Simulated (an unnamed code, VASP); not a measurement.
# Two plane-wave programs on HfCS2O

File INCAR:

```
PREC     = Accurate       # precision mode
ENCUT    = 520            # plane-wave cutoff, eV
EDIFF    = 1E-6           # SCF threshold, eV
ISMEAR   = 0              # smearing method
SIGMA    = 0.05           # smearing width, eV
LREAL    = F              # projectors in reciprocal space
LASPH    = T              # aspherical terms in the spheres
NELM     = 120            # most SCF steps
ALGO     = Normal         # electronic algorithm
ISIF     = 2              # what is computed and relaxed
LWAVE    = F              # write WAVECAR
LCHARG   = T              # write CHGCAR
LDIPOL   = T            
IDIPOL   = 3            
DIPOL    = 0.5 0.5 0.354
GGA      = PE             # functional
IVDW     = 12             # dispersion correction
LELF     = T              # ELF
LVHAR    = T            
LVACPOTAV= T            
NBANDS   = 24             # bands
GGA_COMPAT= F            
NELMDL   = -8
```

Contents of KPOINTS:

```
regular mesh
0
Gamma
  9 9 1
```

POSCAR

```
HfCS2O
1.0
    3.5128933307      0.0000000000      0.0000000000
   -1.7564466654      3.0422548652      0.0000000000
    0.0000000000      0.0000000000     22.0900026297
Hf S O C
1 2 1 1
Direct
    0.0000000000      0.0000000000      0.2521503238
    0.3333333333      0.6666666667      0.3232232585
    0.3333333333      0.6666666667      0.1810773890
    1.0000000000      1.0000000000      0.4816659739
    1.0000000000      1.0000000000      0.5337257232
```

Input for the unnamed code:

```yaml
crystal:
  lattice:
    - [3.5128933307, 0.0, 0.0]
    - [-1.7564466654, 3.0422548652, 0.0]
    - [0.0, 0.0, 22.0900026297]
  atoms:
    - { symbol: Hf, position: [0.0, 0.0, 0.2521503238] }
    - { symbol: S, position: [0.3333333333, 0.6666666667, 0.3232232585] }
    - { symbol: S, position: [0.3333333333, 0.6666666667, 0.181077389] }
    - { symbol: O, position: [1.0, 1.0, 0.4816659739] }
    - { symbol: C, position: [1.0, 1.0, 0.5337257232] }
basis:
  ecutwfc: 420
kpoints:
  mp_grid: { grid: [9, 9, 1] }
hamiltonian:
  xc: pbe
  pseudopotentials: { kind: paw, paw: { folder: soft_1 } }
  dispersion: d3bj
scf:
  occupations: { method: gaussian, width: 0.05 }
output:
  forces: true
  eigenvalues: true
efield:
  axis: 3
  dipole_correction: true
  ramp_width: 0.04
```

Alike in both runs: task single point; functional PBE; dispersion D3(BJ); k mesh 9 × 9 × 1; occupations gaussian, width 0.05 eV; no spin polarisation.

|  | VASP | unnamed code |
| --- | --- | --- |
| version | VASP 6.6.1 | unnamed code |
| potentials or method | VASP PAW PBE potentials, release 64 (Hf_pv, S, O, C), cutoff 520 eV | scalar-relativistic, plane waves, PAW |
| valence electrons in the cell | 32 | 48 |

```csv
,VASP,unnamed code,unnamed code less VASP
gap on the k mesh at the Fermi level (eV),1.10,1.09,-0.010
least direct gap on the mesh (eV),1.43,1.41,-0.013
rms of the force components (eV/Å),0.262,0.557,+0.2951
```

Atom by atom the forces differ by 0.297 eV/Å (rms over components). One of these differences is far larger than is usual between the two programs; its cause wasn't traced. VASP's potentials hold 32 valence electrons a cell and the unnamed code's 48, so a difference there can come from the potentials and not from the codes.

Neither program's run includes spin-orbit coupling. Noted on VASP's run: the standard files for N, O and F lose accuracy on very short bonds.

Run times:

- unnamed code: 8 s of wall time on 1 thread of an Intel Xeon Platinum 8488C (Sapphire Rapids), started by `dft run input.yaml --threads 1 --pin off --max-ram 3072MiB --backend cpu --events-out ev --progress --plain --runs-dir out`.

Each time is that of a single run on a host shared with other jobs, which can slow it. A run may also have computed things that aren't shown. The unnamed code was a development build. These times show the scale of the cost.
